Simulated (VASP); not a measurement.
# Al2Cu (P4/mmm) in VASP: relaxation of cell and atoms with LDA

Aim: the relaxation of cell and atoms of Al2Cu with LDA.

All numbers are computed with VASP 6.6.1; they aren't measurements. Logs are shortened: lines on timing, memory, paths and dates and some standing lists are left out, and cuts for length are marked.

## (1) The cell of the first run

Symmetry: P4/mmm, No. 123, tetragonal system. Conventional cell: a = 4.105 Å, b = 4.105 Å, c = 2.891 Å, α = 90.00°, β = 90.00°, γ = 90.00°. Al (site symmetry mmm) has 4 Cu at 2.51 Å and 6 Al at 2.89 to 2.90 Å within 3.3 Å. Cu (site symmetry 4/mmm) has 8 Al at 2.51 Å and 2 Cu at 2.89 Å within 3.3 Å.

## (2) Relaxation of cell and atoms, LDA, target pressure 5 GPa, at which the enthalpy is minimised

File INCAR:

```
SYSTEM = Al2Cu
ALGO     = Normal         ! electronic algorithm
EDIFF    = 1E-7           ! SCF threshold, eV
EDIFFG   = -0.03          ! ionic threshold
ENCUT    = 600            ! plane-wave cutoff, eV
GGA_COMPAT= .False.      
IBRION   = 2              ! ionic algorithm
ISIF     = 3              ! what is computed and relaxed
ISMEAR   = 0              ! smearing method
LASPH    = .True.         ! aspherical terms in the spheres
LCHARG   = .False.        ! write CHGCAR
LREAL    = .False.        ! projectors in reciprocal space
LWAVE    = .False.        ! write WAVECAR
NELM     = 120            ! most SCF steps
NELMIN   = 4            
NSW      = 50             ! ionic steps
PREC     = Accurate       ! precision mode
PSTRESS  = 50.0         
SIGMA    = 0.1            ! smearing width, eV
```

File KPOINTS:

```
k-points
0
Gamma
  5 5 8
  0 0 0
```

File POSCAR:

```
Al2Cu
1.0
    4.1051820000      0.0000000000      0.0000000000
    0.0000000000      4.1051820000      0.0000000000
    0.0000000000      0.0000000000      2.8913130000
Al Cu
2 1
Direct
    0.5000000000      0.0000000000      0.5000000000
    0.0000000000      0.5000000000      0.5000000000
    0.0000000000      0.0000000000      0.0000000000
```

Potentials or basis: VASP PAW LDA potentials, release 64 (Al, Cu).

Launch:

```console
> cat potpaw_LDA.64/Al/POTCAR potpaw_LDA.64/Cu/POTCAR > POTCAR
> mpirun -np 1 vasp_std > vasp.out
```

OUTCAR:

```text
SYSTEM = Al2Cu
   EDIFF = 1E-7
   EDIFFG = -0.03
   ENCUT = 600
   IBRION = 2
   ISIF = 3
   ISMEAR = 0
   LASPH = .True.
   LREAL = .False.
   NELM = 120
   NELMIN = 4
   NSW = 50
   PREC = Accurate
   PSTRESS = 50.0

 ion  position               nearest neighbor table
   1  0.500  0.000  0.500-   3 2.51   3 2.51   3 2.51   3 2.51   2 2.90   2 2.90   2 2.90   2 2.90

   2  0.000  0.500  0.500-   3 2.51   3 2.51   3 2.51   3 2.51   1 2.90   1 2.90   1 2.90   1 2.90

   3  0.000  0.000  0.000-   1 2.51   2 2.51   1 2.51   2 2.51   2 2.51   2 2.51   1 2.51   1 2.51

  LATTYP: Found a simple tetragonal cell.
 ALAT       =     4.1051820000
 C/A-ratio  =     0.7043081159

  Lattice vectors:

 A1 = (   4.1051820000,   0.0000000000,   0.0000000000)
 A2 = (   0.0000000000,   4.1051820000,   0.0000000000)
 A3 = (   0.0000000000,   0.0000000000,   2.8913130000)

Analysis of symmetry for initial positions (statically):
=====================================================================
 Subroutine PRICEL returns:
 Original cell was already a primitive cell.

 Routine SETGRP: Setting up the symmetry group for a
 simple tetragonal supercell.

 Subroutine GETGRP returns: Found 16 space group operations
 (whereof 16 operations were pure point group operations)
 out of a pool of 16 trial point group operations.

The static configuration has the point symmetry D_4h.

Analysis of symmetry for dynamics (positions and initial velocities):
=====================================================================
 Subroutine PRICEL returns:
 Original cell was already a primitive cell.

 Routine SETGRP: Setting up the symmetry group for a
 simple tetragonal supercell.

 Subroutine GETGRP returns: Found 16 space group operations
 (whereof 16 operations were pure point group operations)
 out of a pool of 16 trial point group operations.

The dynamic configuration has the point symmetry D_4h.

 Subroutine INISYM returns: Found 16 space group operations
 (whereof 16 operations are pure point group operations),
 and found     1 'primitive' translations

----------------------------------------------------------------------------------------

                                     Primitive cell

  volume of cell :      48.7259

  direct lattice vectors                    reciprocal lattice vectors
     4.105182000  0.000000000  0.000000000     0.243594559  0.000000000  0.000000000
     0.000000000  4.105182000  0.000000000     0.000000000  0.243594559  0.000000000
     0.000000000  0.000000000  2.891313000     0.000000000  0.000000000  0.345863627

  length of vectors
     4.105182000  4.105182000  2.891313000     0.243594559  0.243594559  0.345863627

  position of ions in fractional coordinates (direct lattice)
     0.500000000  0.000000000  0.500000000
     0.000000000  0.500000000  0.500000000
     0.000000000  0.000000000  0.000000000

  ion indices of the primitive-cell ions
   primitive index   ion index
                 1           1
                 2           2
                 3           3

----------------------------------------------------------------------------------------

 KPOINTS: k-points

Automatic generation of k-mesh.
 Grid dimensions read from file:
 generate k-points for:    5    5    8

 Generating k-lattice:

  Cartesian coordinates                     Fractional coordinates (reciprocal lattice)
     0.048718912  0.000000000  0.000000000     0.200000000  0.000000000  0.000000000
     0.000000000  0.048718912  0.000000000     0.000000000  0.200000000  0.000000000
     0.000000000  0.000000000  0.043232953     0.000000000  0.000000000  0.125000000

  Length of vectors
     0.048718912  0.048718912  0.043232953

  Shift w.r.t. Gamma in fractional coordinates (k-lattice)
     0.000000000  0.000000000  0.000000000

 Subroutine IBZKPT returns following result:
 ===========================================

 Found     30 irreducible k-points:

 Following reciprocal coordinates:
            Coordinates               Weight
  0.000000  0.000000  0.000000      1.000000
  0.200000  0.000000  0.000000      4.000000
  0.400000  0.000000  0.000000      4.000000
  0.200000  0.200000  0.000000      4.000000
  0.400000  0.200000  0.000000      8.000000
  0.400000  0.400000  0.000000      4.000000
[... 16 lines left out ...]
  0.400000  0.200000  0.375000     16.000000
  0.400000  0.400000  0.375000      8.000000
 [... further k-points ...]
   k-points           NKPTS =     30   k-points in BZ     NKDIM =     30   number of bands    NBANDS=     12
   number of dos      NEDOS =    301   number of ions     NIONS =      3
   total plane-waves  NPLWV =  31104
   dimension x,y,z NGX =    36 NGY =   36 NGZ =   24
   dimension x,y,z NGXF=    72 NGYF=   72 NGZF=   48
   ions per type =               2   1
   NGX,Y,Z   is equivalent  to a cutoff of  14.58, 14.58, 13.80 a.u.
   NGXF,Y,Z  is equivalent  to a cutoff of  29.16, 29.16, 27.60 a.u.
 SYSTEM =  Al2Cu
   PREC   = accura    normal or accurate (medium, high low for compatibility)
   ISTART =      0    job   : 0-new  1-cont  2-samecut
   ICHARG =      2    charge: 1-file 2-atom 10-const
   ISPIN  =      1    spin polarized calculation?
   LNONCOLLINEAR =      F non collinear calculations
   LSORBIT =      F    spin-orbit coupling
   LASPH  =      T    aspherical Exc in radial PAW
   ENCUT  =  600.0 eV  44.10 Ry    6.64 a.u.   8.20  8.20  5.77*2*pi/ulx,y,z
   NELM   =    120;   NELMIN=  4; NELMDL= -5     # of ELM steps
   EDIFF  = 0.1E-06   stopping-criterion for ELM
   LREAL  =      F    real-space projection
   EDIFFG = -.3E-01   stopping-criterion for IOM
   NSW    =     50    number of steps for IOM
   IBRION =      2    ionic relax: 0-MD 1-quasi-New 2-CG
   NFREE  =      1    steps in history (QN), initial steepest desc. (CG)
   ISIF   =      3    stress and relaxation
   ISYM   =      2    0-nonsym 1-usesym 2-fastsym
   POTIM  = 0.5000    time-step for ionic-motion
   TEBEG  =    0.0;   TEEND  =   0.0 temperature during run
   PSTRESS=   50.0 pullay stress
   NELECT =      17.0000    total number of electrons
   NUPDOWN=      -1.0000    fix difference up-down
   EMIN   =  10.00;   EMAX   =-10.00  energy-range for DOS
   EFERMI =   0.00;   METHOD = LEGACY
   ISMEAR =     0;   SIGMA  =   0.10  broadening in eV -4-tet -1-fermi 0-gaus
   EFERMI_NEDOS =   21; number of points for ismear=-14 and -15
   IALGO  =     38    algorithm
   IMIX   =      4    mixing-type and parameters
     AMIX     =   0.40;   BMIX     =  1.00
     AMIX_MAG =   1.60;   BMIX_MAG =  1.00
  volume/ion in A,a.u.               =      16.24       109.61
  Fermi-wavevector in a.u.,A,eV,Ry     =   1.152492  2.177894 18.071765  1.328237
  Thomas-Fermi vector in A             =   2.289142
   LORBIT       =      0    0 simple, 1 ext, 2 COOP (PROOUT), +10 PAW based schemes
   GGA     = CA    functional components
   LHFCALC =     F    Hartree Fock is set to
   AEXX    =    0.0000 exact exchange contribution
   IVDW    =     0    specifies the selected vdW correction
   LEPSILON=     F    determine dielectric tensor
   LRPA    =     F    only Hartree local field effects (RPA)
 conjugate gradient relaxation of ions
 non-spin polarized calculation
 Gauss-broadening in eV      SIGMA  =   0.10
  energy-cutoff  :      600.00
  volume of cell :       48.73
 maximum number of plane-waves:      1660
 NGX is ok and might be reduce to    36

--------------------------------------- Ionic step        1  -------------------------------------------

 number of electron      16.9999992 magnetization

 Free energy of the ion-electron system (eV)
  ---------------------------------------------------
  ext. energy  EPLUGINS =         0.00000000
  ---------------------------------------------------
  free energy    TOTEN  =       -13.14124678 eV

  energy without entropy =      -13.13146558  energy(sigma->0) =      -13.13635618

------------------------ aborting loop because EDIFF is reached ----------------------------------------

  FORCE on cell =-STRESS in cart. coord.  units (eV):
  Direction    XX          YY          ZZ          XY          YZ          ZX
  --------------------------------------------------------------------------------------
  -------------------------------------------------------------------------------------
  Total       -0.7409551     -0.7409551     -2.7699654      0.0000000      0.0000000      0.0000000
  in kB      -24.3636590    -24.3636590    -91.0804116      0.0000000      0.0000000      0.0000000
  external PRESSURE =     -96.6025766 kB  Pullay stress =      50.0000000 kB
[... 219 lines left out ...]
  enthalpy is  TOTEN    =       -11.8147486328 eV   P V=        1.3884912420

--------------------------------------- Ionic step        7  -------------------------------------------

 number of electron      16.9999985 magnetization

 Free energy of the ion-electron system (eV)
  ---------------------------------------------------
  ext. energy  EPLUGINS =         0.00000000
  ---------------------------------------------------
  free energy    TOTEN  =       -13.19773023 eV

  energy without entropy =      -13.19118578  energy(sigma->0) =      -13.19445801

 E-fermi :   7.9990     XC(G=0): -10.9809

 val. band max:        7.9684144624   @ k =   0.4000   0.2000   0.2500
 cond. band min:       8.0506453156   @ k =   0.4000   0.0000   0.2500
 fundamental gap:      0.0822308532
 Fermi energy:         7.9990311603

 k-point     1 :       0.0000    0.0000    0.0000
  band No.  band energies     occupation
      1      -3.2203      2.00000
      2       1.9289      2.00000
      3       2.4076      2.00000
      4       3.2216      2.00000
      5       3.5374      2.00000
      6       3.5374      2.00000
      7       5.1538      2.00000
      8       5.1538      2.00000
      9       7.7260      1.99989
     10       8.6099      0.00000
     11      13.9556      0.00000
     12      13.9556      0.00000
[... 331 lines left out ...]
 k-point    24 :       0.4000    0.4000    0.3750
  band No.  band energies     occupation
      1       1.5560      2.00000
      2       1.8667      2.00000
      3       2.7892      2.00000
      4       3.1043      2.00000
      5       3.1089      2.00000
      6       3.4446      2.00000
      7       4.8983      2.00000
      8       5.0653      2.00000
      9       7.0147      2.00000
     10       8.5664      0.00000
     11       9.8818      0.00000
     12      10.4508      0.00000

 [... further k-points ...]

------------------------ aborting loop because EDIFF is reached ----------------------------------------

  FORCE on cell =-STRESS in cart. coord.  units (eV):
  Direction    XX          YY          ZZ          XY          YZ          ZX
  --------------------------------------------------------------------------------------
  -------------------------------------------------------------------------------------
  Total        1.3848542      1.3848542      1.3947470      0.0000000     -0.0000000      0.0000000
  in kB       50.0786390     50.0786390     50.4363807      0.0000000     -0.0000000      0.0000000
  external PRESSURE =       0.1978862 kB  Pullay stress =      50.0000000 kB
[... 18 lines left out ...]
  FREE ENERGIE OF THE ION-ELECTRON SYSTEM (eV)
  ---------------------------------------------------
  free  energy   TOTEN  =       -13.1977302318 eV

  energy  without entropy=      -13.1911857833  energy(sigma->0) =      -13.19445801

  enthalpy is  TOTEN    =       -11.8150506873 eV   P V=        1.3826795445

 reached required accuracy - stopping structural energy minimisation
```

Wall time 62 s (1 thread of Intel Xeon (Emerald Rapids), shared host); peak memory 0.17 GiB.

Results:

| Quantity | Value |
| --- | --- |
| Free energy | -13.1977 eV |
| Relaxed volume | 14.77 Å³/atom |
| Relaxed cell | a = 4.043 Å, b = 4.043 Å, c = 2.710 Å, α = 90.00°, β = 90.00°, γ = 90.00° |
| Space group after relaxing (to 0.1 Å) | P4/mmm (No. 123) |
| Energy change on relaxing (the run minimises the enthalpy) | -18.8 meV/atom |
| Ionic steps | 7 |
| Pressure after relaxing | 5.0 GPa |
| Band gap on the k mesh | zero (an odd number of electrons rules out a gap without spin polarisation) |

The path:
```
step  energy change (eV)  largest force (eV/Å)  pressure (GPa)  volume (Å³)
   1              0.0000                0.0000           -4.66        48.73
   2              0.0582                0.0000           11.63        42.12
   3             -0.0308                0.0000            5.77        43.89
   4             -0.0468                0.0000            5.81        44.02
   5             -0.0472                0.0000            5.81        44.03
   6             -0.0620                0.0000            4.50        44.49
   7             -0.0565                0.0000            5.02        44.31
```

Final structure:
```
Al Cu
1.0
     4.04303    0.00000    0.00000
     0.00000    4.04303    0.00000
     0.00000    0.00000    2.71049
Al Cu
2 1
Cartesian
  2.0215 0.0000 1.3552
  0.0000 2.0215 1.3552
  0.0000 0.0000 0.0000
```

Levels at points of the mesh, in eV from the Fermi level:
| k point | band 6 | band 7 | band 8 | band 9 | band 10 | band 11 |
| --- | --- | --- | --- | --- | --- | --- |
| (0.00, 0.00, 0.00) | -4.46 | -2.85 | -2.85 | -0.27 | 0.61 | 5.96 |
| (0.00, 0.00, 0.50) | -4.53 | -3.12 | 2.37 | 2.62 | 2.62 | 2.91 |

Caveat: the cell is relaxed towards a set pressure, so the run minimises the enthalpy, not the energy.

The gap in the log of VASP goes by the Fermi energy; the results here count the filled bands.